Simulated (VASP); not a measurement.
A run of VASP 6.6.1:

INCAR

```
PREC = Accurate
ENCUT = 520
EDIFF = 1E-7
ISMEAR = 0
SIGMA = 0.1
LREAL = F
LASPH = T
NELM = 60
ALGO = Normal
ISIF = 2
LWAVE = F
LCHARG = F
GGA = PE
NBANDS = 21
```

KPOINTS

```
Automatic mesh
0
Gamma
  10 10 6
```

POSCAR

```
Al3Sb2P
1.0
    4.0782979001      0.0000000000      0.0000000000
    0.0000000000      4.0782979001      0.0000000000
    0.0000000000      0.0000000000      8.5986277610
Al Sb P
3 2 1
Direct
    0.5000000000      0.0000000000      1.0160244852
    0.0000000000      0.5000000000      1.0160244852
    0.0000000000      0.0000000000      0.2155559978
    0.5000000000      0.5000000000      0.3732975594
    0.0000000000      0.0000000000      0.5263245304
    0.5000000000      0.5000000000      0.8527729721
```

Potentials or basis: VASP PAW PBE potentials, release 64 (Al, Sb, P).

Command:

```sh
$ cat potpaw_PBE.64/Al/POTCAR potpaw_PBE.64/Sb/POTCAR potpaw_PBE.64/P/POTCAR > POTCAR
$ mpirun -np 1 vasp_std > vasp.out
```

Hardware: 1 thread of Intel Xeon 8259CL (shared host).

Question: Estimate the wall time of this run.

Answer: Wall time 6.7 min on 1 thread of Intel Xeon 8259CL, with other jobs on the host, peak memory 0.4 GiB. Counts: scf iterations 16, k points 84.
